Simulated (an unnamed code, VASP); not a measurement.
Ge16N: VASP beside the unnamed code

```xyz
17
Lattice="0.0000 5.6600 5.6600 5.6600 0.0000 5.6600 5.6600 5.6600 0.0000" Properties=species:S:1:pos:R:3 pbc="T T T"
Ge    0.0714   -0.1866   -0.0642
Ge    1.4219    1.1521    1.4401
Ge    2.9679    2.6098    0.2452
Ge    4.0328    5.0177    1.5797
Ge    2.7698   -0.2792    2.8975
Ge    4.2312    1.1538    4.2397
Ge    5.4161    2.6191    2.6967
Ge    7.0424    3.8964    4.2890
Ge    0.0901    2.7293    2.7443
Ge    1.5256    4.1274    4.1364
Ge    2.5445    6.1392    3.1143
Ge    4.4333    7.1107    4.3435
Ge    2.9185    2.7282    5.5691
Ge    4.2540    4.1250    7.0669
Ge    5.7114    5.4676    5.6167
Ge    6.9737    7.1225    6.8922
N     3.7661    3.2178    1.8997
```

Alike in both runs: functional PBEsol; k mesh 2 × 2 × 2; occupations fermi-dirac, width 0.05 eV; no spin polarisation.

The unnamed code relaxed the structure, and its values are those at the end. VASP's run is a single point on that final structure, the one shown.

|  | VASP | unnamed code |
| --- | --- | --- |
| version | VASP 6.6.1 | unnamed code |
| potentials or method | VASP PAW PBE potentials, release 64 (Ge_d, N) | scalar-relativistic, plane waves, PAW |
| plane-wave cutoff (eV) | 520 | 420 |
| valence electrons in the cell | 229 | 229 |

|  | VASP | unnamed code | unnamed code less VASP |
| --- | --- | --- | --- |
| rms of the force components (eV/Å) | 0.020 | 0.018 | -0.0020 |

VASP's potentials were made for PBE, not for PBEsol, and the unnamed code warns of the same on its side. The functional is the same, so the differences come from potentials, cutoffs and numerics.

The k mesh is coarse, so the values compare programs but aren't converged.

Cost of the runs:

|  | VASP | unnamed code |
| --- | --- | --- |
| wall time | not given | 183 s |
| run on | 1 core | 2 threads |
| processor | virtual AMD Turin | Arm Neoverse V1 |
| launch command | `mpirun -np 1 vasp_std > vasp.out` | `dft run input.yaml --threads 2 --pin off --max-ram 5120MiB --backend cpu --events-out ev --progress --plain --runs-dir out` |

Each time is that of a single run on a host shared with other jobs, which can slow it. The unnamed code's time covers its whole relaxation, of 16 steps. The unnamed code was a development build.
